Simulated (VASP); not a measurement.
A run of VASP 6.6.1 is set up as follows.

INCAR

```
PREC = Accurate
ENCUT = 520
EDIFF = 1E-7
ISMEAR = 1
SIGMA = 0.1
LREAL = F
LASPH = T
NELM = 80
ALGO = Normal
ISIF = 2
LWAVE = F
LCHARG = T
LELF = T
LVHAR = T
NBANDS = 17
```

Contents of KPOINTS:

```
Automatic mesh
0
Gamma
  4 4 4
```

POSCAR

```
Ba
1.0
    4.4080000000      0.0000000000      0.0000000000
    0.0000000000      4.4080000000      0.0000000000
    0.0000000000      0.0000000000      7.2020000000
Ba
2
Direct
    0.0000000000      0.5000000000      0.2150000000
    0.5000000000      0.0000000000      0.7850000000
```

Potentials or basis: VASP PAW LDA potentials, release 64 (Ba_sv).

Command:

```bash
$ cat potpaw_LDA.64/Ba_sv/POTCAR > POTCAR
$ mpirun -np 1 vasp_std > vasp.out
```

Problem. What does it give for the largest force?

Solution. 0.409 eV/Å.

Problem. What does it give for the band gap on the k mesh?

Solution. Zero (bands 10 and 11 overlap by 0.16 eV).

Problem. Estimate the pressure.

Solution. -1.2 GPa.

Stress tensor (GPa, compression positive):
```
-0.99  0.00  0.00
 0.00 -0.99  0.00
 0.00  0.00 -1.59
```

Caveat: spin-orbit coupling is left out, which moves the levels of the heavy elements.

Cost: the LDA single point behind this (2 atoms in its input) took 26 s of wall time on one MPI rank of Intel Xeon Platinum 8259CL (Skylake/Cascade Lake). The host was shared, so the time is rough.
